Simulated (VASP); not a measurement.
MgO, 4 atoms in the cell. It takes space group P6_3/mmc (No. 194, hexagonal). The conventional cell has a = 3.413 Å, b = 3.413 Å, c = 4.100 Å, α = 90.00°, β = 90.00°, γ = 120.00°. Within 2.6 Å of Mg (site symmetry -6m2) lie 5 O at 1.97 to 2.05 Å. O (site symmetry -6m2) has 5 Mg at 1.97 to 2.05 Å within 2.6 Å. 

```yaml
Program: VASP 6.6.1
Task: single point
Functional: r2SCAN
Potentials_or_basis: VASP PAW PBE potentials, release 64 (Mg_sv, O)
Cutoff: 920 eV
k_mesh: 9 × 9 × 6
Occupations: gaussian, width 0.01 eV
Spin: no spin polarisation
Dipole_correction: no
Further_INCAR_settings: ALGO = Normal; EDIFF = 1e-06; NBANDS = 24
```

Potentials or basis: VASP PAW PBE potentials, release 64 (Mg_sv, O).

Launch:

```console
$ cat potpaw_PBE.64/Mg_sv/POTCAR potpaw_PBE.64/O/POTCAR > POTCAR
$ cp INCAR.step1 INCAR
$ mpirun -np 1 vasp_std > vasp.out
$ cp INCAR.step2 INCAR
$ mpirun -np 1 vasp_std > vasp.out
```

Hardware: 1 thread of AMD EPYC 7R43 64-Core Processor (Zen 3), on a shared host.

Task: How long does it take, and how much memory?

Result: Run time: 7.3 min on 1 thread of AMD EPYC 7R43 64-Core Processor (Zen 3) (shared host), peak memory 0.25 GiB. Counts: k points 48.
